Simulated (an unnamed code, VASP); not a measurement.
## Ge in VASP and in the unnamed code

Contents of INCAR:

```
ALGO     = Normal         # electronic algorithm
EDIFF    = 1E-6           # SCF threshold, eV
ENCUT    = 520            # plane-wave cutoff, eV
ISIF     = 2              # what is computed and relaxed
ISMEAR   = 1              # smearing method
LASPH    = True           # aspherical terms in the spheres
LCHARG   = True           # write CHGCAR
LELF     = True           # ELF
LREAL    = False          # projectors in reciprocal space
LVHAR    = True         
LWAVE    = False          # write WAVECAR
NBANDS   = 36             # bands
NELM     = 60             # most SCF steps
PREC     = Accurate       # precision mode
SIGMA    = 0.1            # smearing width, eV
```

Contents of KPOINTS:

```
k-points
0
Gamma
  6 6 6
```

POSCAR

```
Ge
1.0
    0.0000000000      2.8857400000      5.1156650000
    2.6304970000      0.0000000000      5.1156650000
    2.6304970000      2.8857400000      0.0000000000
Ge
4
Direct
    0.7818670000      0.7818670000      0.2181330000
    0.2181330000      0.2181330000      0.7818670000
    0.2686230498      0.7216030498      0.2783969502
    0.7264900000      0.2735100000      0.7264900000
```

Input for the unnamed code:

```yaml
crystal:
  lattice:
    - [0.0, 2.88574, 5.115665]
    - [2.630497, 0.0, 5.115665]
    - [2.630497, 2.88574, 0.0]
  atoms:
    - { symbol: Ge, position: [0.781867, 0.781867, 0.218133] }
    - { symbol: Ge, position: [0.218133, 0.218133, 0.781867] }
    - { symbol: Ge, position: [0.2686230498185475, 0.7216030498185475, 0.27839695018145244] }
    - { symbol: Ge, position: [0.72649, 0.27351, 0.72649] }
basis:
  ecutwfc: 462.593566181796
kpoints:
  mp_grid:
    grid: [6, 6, 6]
hamiltonian:
  xc: lda
scf:
  occupations:
    method: cold
    width: 0.1
output:
  forces: true
```

Alike in both runs: task single point; functional LDA; k mesh 6 × 6 × 6; no spin polarisation.

|  | VASP | unnamed code |
| --- | --- | --- |
| version | VASP 6.6.1 | unnamed code |
| potentials or method | VASP PAW LDA potentials, release 64 (Ge_d), cutoff 520 eV | plane waves, PAW |
| occupations | methfessel-paxton of order 1, width 0.1 eV | cold, width 0.1 eV |
| valence electrons in the cell | 56 | 56 |

|  | VASP | unnamed code | unnamed code less VASP |
| --- | --- | --- | --- |
| rms of the force components (eV/Å) | 0.037 | 0.037 | +0.0001 |

LDA's correlation is that of Perdew and Zunger in VASP and of Perdew and Wang (1992) in the unnamed code. Atom by atom the forces differ by 0.004 eV/Å (rms over components).

Time and hardware:

|  | VASP | unnamed code |
| --- | --- | --- |
| wall time | not given | 11 s |
| run on | 1 core | 1 thread |
| processor | AMD EPYC 9R14 (Zen 4) | Intel Xeon at 2.3 GHz |
| launch command | `mpirun -np 1 vasp_std > vasp.out` | not recorded |

Each run was timed once on a host shared with other jobs, which can slow it. A time includes anything else that the run computed. The unnamed code was a development build. These times show the scale of the cost.
